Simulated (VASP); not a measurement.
# InH2F3 (P-4m2) in VASP: relaxation of cell and atoms with PBE

Aim: the relaxation of cell and atoms of InH2F3 with PBE.

Everything below comes from runs of VASP 6.6.1. Logs are shortened: lines on timing, memory, paths and dates and some standing lists are left out, and cuts for length are marked.

## (1) The cell of the first run

It takes space group P-4m2 (No. 115, tetragonal). Conventional cell: a = 3.265 Å, b = 3.265 Å, c = 7.685 Å, α = 90.00°, β = 90.00°, γ = 90.00°. In (site symmetry -4m2) has 10 F at 2.80 to 3.84 Å and 4 H at 3.19 Å and 4 In at 3.27 Å within 3.9 Å. Within 2.6 Å of H (site symmetry 2mm) lie 4 F at 1.97 to 2.00 Å. F (site symmetry 2mm) has 2 H at 2.00 Å within 2.6 Å. Within 2.6 Å of F (site symmetry -4m2) lie 4 H at 1.97 Å.

The cell was generated, and may not be a known phase.

## (2) Relaxation of cell and atoms, PBE

File INCAR:

```
SYSTEM = InH2F3
PREC = Accurate ; ENCUT = 600
EDIFF = 1E-7 ; ISMEAR = 0
SIGMA = 0.15 ; LREAL = .FALSE.
LASPH = .TRUE. ; NELM = 120
ALGO = Normal ; ISIF = 3
LWAVE = .FALSE. ; LCHARG = .FALSE.
GGA = PE ; IBRION = 2
NSW = 36 ; EDIFFG = -0.08
GGA_COMPAT = .FALSE. ; NELMIN = 4
```

File KPOINTS:

```
Automatic mesh
0
G
  4 4 2
  0 0 0
```

File POSCAR:

```
InH2F3
1.0
    3.2650972100      0.0000000000      0.0000000000
    0.0000000000      3.2650972100      0.0000000000
    0.0000000000      0.0000000000      7.6848751000
In H F
1 2 3
Direct
    0.5000000000      0.5000000000      0.5000000000
    0.5000000000      0.0000000000      0.1433060500
    0.0000000000      0.5000000000      0.8566939500
    0.0000000000      0.0000000000      0.2933384500
    0.0000000000      0.0000000000      0.7066615500
    0.5000000000      0.5000000000      0.0000000000
```

Potentials or basis: VASP PAW PBE potentials, release 64 (In_d, H, F).

Started as:

```console
$ cat potpaw_PBE.64/In_d/POTCAR potpaw_PBE.64/H/POTCAR potpaw_PBE.64/F/POTCAR > POTCAR
$ mpirun -np 1 vasp_std > vasp.out
```

OUTCAR:

```text
SYSTEM = InH2F3
   PREC = Accurate
   ENCUT = 600
   EDIFF = 1E-7
   ISMEAR = 0
   LREAL = .FALSE.
   LASPH = .TRUE.
   NELM = 120
   ISIF = 3
   GGA = PE
   IBRION = 2
   NSW = 36
   EDIFFG = -0.08
   NELMIN = 4

 ion  position               nearest neighbor table
   1  0.500  0.500  0.500-   4 2.80   5 2.80   4 2.80   5 2.80   4 2.80   5 2.80   4 2.80   5 2.80

   2  0.500  0.000  0.143-
   3  0.000  0.500  0.857-
   4  0.000  0.000  0.293-   1 2.80   1 2.80   1 2.80   1 2.80
   5  0.000  0.000  0.707-   1 2.80   1 2.80   1 2.80   1 2.80
   6  0.500  0.500  0.000-

  LATTYP: Found a simple tetragonal cell.
 ALAT       =     3.2650972100
 C/A-ratio  =     2.3536435842

  Lattice vectors:

 A1 = (   3.2650972100,   0.0000000000,   0.0000000000)
 A2 = (   0.0000000000,   3.2650972100,   0.0000000000)
 A3 = (   0.0000000000,   0.0000000000,   7.6848751000)

Analysis of symmetry for initial positions (statically):
=====================================================================
 Subroutine PRICEL returns:
 Original cell was already a primitive cell.

 Routine SETGRP: Setting up the symmetry group for a
 simple tetragonal supercell.

 Subroutine GETGRP returns: Found  8 space group operations
 (whereof  8 operations were pure point group operations)
 out of a pool of 16 trial point group operations.

The static configuration has the point symmetry D_2d.

Analysis of symmetry for dynamics (positions and initial velocities):
=====================================================================
 Subroutine PRICEL returns:
 Original cell was already a primitive cell.

 Routine SETGRP: Setting up the symmetry group for a
 simple tetragonal supercell.

 Subroutine GETGRP returns: Found  8 space group operations
 (whereof  8 operations were pure point group operations)
 out of a pool of 16 trial point group operations.

The dynamic configuration has the point symmetry D_2d.

 Subroutine INISYM returns: Found  8 space group operations
 (whereof  8 operations are pure point group operations),
 and found     1 'primitive' translations

----------------------------------------------------------------------------------------

                                     Primitive cell

  volume of cell :      81.9274

  direct lattice vectors                    reciprocal lattice vectors
     3.265097210  0.000000000  0.000000000     0.306269595  0.000000000  0.000000000
     0.000000000  3.265097210  0.000000000     0.000000000  0.306269595  0.000000000
[... 78 lines left out ...]
   ENCUT  =  600.0 eV  44.10 Ry    6.64 a.u.   6.52  6.52 15.35*2*pi/ulx,y,z
   NELM   =    120;   NELMIN=  4; NELMDL= -5     # of ELM steps
   EDIFF  = 0.1E-06   stopping-criterion for ELM
   LREAL  =      F    real-space projection
   EDIFFG = -.8E-01   stopping-criterion for IOM
   NSW    =     36    number of steps for IOM
   IBRION =      2    ionic relax: 0-MD 1-quasi-New 2-CG
   NFREE  =      1    steps in history (QN), initial steepest desc. (CG)
   ISIF   =      3    stress and relaxation
   ISYM   =      2    0-nonsym 1-usesym 2-fastsym
   POTIM  = 0.5000    time-step for ionic-motion
   TEBEG  =    0.0;   TEEND  =   0.0 temperature during run
   PSTRESS=    0.0 pullay stress
   NELECT =      36.0000    total number of electrons
   NUPDOWN=      -1.0000    fix difference up-down
   EMIN   =  10.00;   EMAX   =-10.00  energy-range for DOS
   EFERMI =   0.00;   METHOD = LEGACY
   ISMEAR =     0;   SIGMA  =   0.15  broadening in eV -4-tet -1-fermi 0-gaus
   EFERMI_NEDOS =   21; number of points for ismear=-14 and -15
   IALGO  =     38    algorithm
   IMIX   =      4    mixing-type and parameters
     AMIX     =   0.40;   BMIX     =  1.00
     AMIX_MAG =   1.60;   BMIX_MAG =  1.00
  volume/ion in A,a.u.               =      13.65        92.15
  Fermi-wavevector in a.u.,A,eV,Ry     =   1.244608  2.351968 21.076098  1.549050
  Thomas-Fermi vector in A             =   2.378867
   LORBIT       =      0    0 simple, 1 ext, 2 COOP (PROOUT), +10 PAW based schemes
   GGA     = PE    functional components
   LHFCALC =     F    Hartree Fock is set to
   AEXX    =    0.0000 exact exchange contribution
   IVDW    =     0    specifies the selected vdW correction
   LEPSILON=     F    determine dielectric tensor
   LRPA    =     F    only Hartree local field effects (RPA)
 conjugate gradient relaxation of ions
 non-spin polarized calculation
 Gauss-broadening in eV      SIGMA  =   0.15
  energy-cutoff  :      600.00
  volume of cell :       81.93
 maximum number of plane-waves:      2790
 NGX is ok and might be reduce to    28

--------------------------------------- Ionic step        1  -------------------------------------------

 number of electron      36.0000020 magnetization

 Free energy of the ion-electron system (eV)
  ---------------------------------------------------
  ext. energy  EPLUGINS =         0.00000000
  ---------------------------------------------------
  free energy    TOTEN  =       -17.79938600 eV

  energy without entropy =      -17.79219853  energy(sigma->0) =      -17.79579227

------------------------ aborting loop because EDIFF is reached ----------------------------------------

  FORCE on cell =-STRESS in cart. coord.  units (eV):
  Direction    XX          YY          ZZ          XY          YZ          ZX
  --------------------------------------------------------------------------------------
  -------------------------------------------------------------------------------------
  Total       -5.5491150     -5.5491150     -5.6544398      0.0000000      0.0000000      0.0000000
  in kB     -108.5188697   -108.5188697   -110.5786083      0.0000000      0.0000000      0.0000000
  external PRESSURE =    -109.2054493 kB  Pullay stress =       0.0000000 kB
[... 715 lines left out ...]
  FREE ENERGIE OF THE ION-ELECTRON SYSTEM (eV)
  ---------------------------------------------------
  free  energy   TOTEN  =       -19.0498008519 eV

  energy  without entropy=      -19.0426664534  energy(sigma->0) =      -19.04623365

[... ionic steps 4 to 7 ...]

--------------------------------------- Ionic step        8  -------------------------------------------

 number of electron      35.9999999 magnetization

------------------------ aborting loop because EDIFF is reached ----------------------------------------
[... 75 lines left out ...]
--------------------------------------- Ionic step       10  -------------------------------------------

 number of electron      36.0000014 magnetization

 Free energy of the ion-electron system (eV)
  ---------------------------------------------------
  ext. energy  EPLUGINS =         0.00000000
  ---------------------------------------------------
  free energy    TOTEN  =       -19.99424348 eV

  energy without entropy =      -19.98575226  energy(sigma->0) =      -19.98999787

 E-fermi :   3.8544     XC(G=0): -10.5742

 val. band max:        3.7840320779   @ k =   0.5000   0.0000   0.5000
 cond. band min:       3.9246795763   @ k =   0.5000   0.0000   0.0000
 fundamental gap:      0.1406474983
 Fermi energy:         3.8543558270
[... 331 lines left out ...]
  FREE ENERGIE OF THE ION-ELECTRON SYSTEM (eV)
  ---------------------------------------------------
  free  energy   TOTEN  =       -19.9942434763 eV

  energy  without entropy=      -19.9857522627  energy(sigma->0) =      -19.98999787

 reached required accuracy - stopping structural energy minimisation
```

OSZICAR:

```text
N       E                     dE             d eps       ncg     rms          rms(c)
DAV:   1     0.410887361576E+03    0.41089E+03   -0.19905E+04   528   0.204E+03
DAV:   2     0.311348539747E+02   -0.37975E+03   -0.36254E+03   618   0.507E+02
DAV:   3    -0.189059373247E+02   -0.50041E+02   -0.49391E+02   656   0.176E+02
[... 117 lines left out ...]
DAV:   6    -0.199942393226E+02   -0.11064E-04   -0.35088E-05   640   0.571E-02    0.352E-02
DAV:   7    -0.199942432217E+02   -0.38991E-05   -0.10234E-05   808   0.348E-02    0.903E-03
DAV:   8    -0.199942433662E+02   -0.14445E-06   -0.92261E-07   566   0.983E-03    0.243E-03
DAV:   9    -0.199942434692E+02   -0.10307E-06   -0.10232E-07   324   0.423E-03    0.723E-04
DAV:  10    -0.199942434763E+02   -0.70409E-08   -0.30228E-08   270   0.186E-03
  10 F= -.19994243E+02 E0= -.19989998E+02  d E =-.666996E-01
```

Wall time 2.2 min (1 thread of Intel Xeon 8481C, shared host); peak memory 0.24 GiB.

What came out:

```
Free energy                           : -19.9942 eV
Relaxed volume                        : 9.44 Å³/atom
Relaxed cell                          : a = 2.827 Å, b = 2.827 Å, c = 7.085 Å, α = 90.00°, β = 90.00°, γ = 90.00°
Space group after relaxing (to 0.1 Å) : P-4m2 (No. 115)
Energy gained by relaxing             : 365.8 meV/atom
Ionic steps                           : 10
Pressure after relaxing               : -0.3 GPa
Largest force after relaxing          : 0.050 eV/Å
Band gap on the k mesh                : zero (bands 18 and 19 overlap by 2.12 eV)
```

Forces in eV/Å, atoms in the order of the input:
```
In   0.000  0.000  0.000
H    0.000  0.000 -0.050
H    0.000  0.000  0.050
F    0.000  0.000 -0.040
F    0.000  0.000  0.040
F    0.000  0.000  0.000
```

Stress tensor (GPa, compression positive):
```
-0.22  0.00  0.00
 0.00 -0.22  0.00
 0.00  0.00 -0.59
```

Step by step:
| step | energy change (eV) | largest force (eV/Å) | pressure (GPa) | volume (Å³) |
| --- | --- | --- | --- | --- |
| 1 | 0.0000 | 0.9533 | -10.92 | 81.93 |
| 2 | -0.7550 | 1.2338 | -8.19 | 71.38 |
| 3 | -1.2504 | 1.8821 | 0.86 | 60.00 |
| 4 | -1.2583 | 2.1207 | 5.70 | 56.82 |
| 5 | -1.7317 | 1.2692 | 8.37 | 53.47 |
| 6 | -1.8373 | 0.7021 | 11.91 | 51.16 |
| 7 | -2.1282 | 0.5148 | -1.29 | 57.22 |
| 8 | -2.1282 | 0.5147 | -1.29 | 57.22 |
| 9 | -2.1720 | 0.3109 | -0.91 | 56.97 |
| 10 | -2.1949 | 0.0499 | -0.34 | 56.64 |

Final structure:
```
CELL_PARAMETERS angstrom
2.82742 0.00000 0.00000
0.00000 2.82742 0.00000
0.00000 0.00000 7.08525
ATOMIC_POSITIONS crystal
In 0.50000 0.50000 0.50000
H 0.50000 0.00000 0.10604
H 0.00000 0.50000 0.89396
F 0.00000 0.00000 0.22533
F 0.00000 0.00000 0.77467
F 0.50000 0.50000 0.00000
```

Caveat: the k points lie up to 0.56 Å⁻¹ apart in the final cell, too coarse for converged energies and pressures of a metal; the volume moved by over 15 % at a fixed basis, so the end points are rough; spin-orbit coupling is left out, which moves the levels of the heavy elements; the relaxation stopped at a loose force limit of 0.08 eV/Å, so its end isn't a converged minimum.

The gap in the log of VASP goes by the Fermi energy; the results here count the filled bands.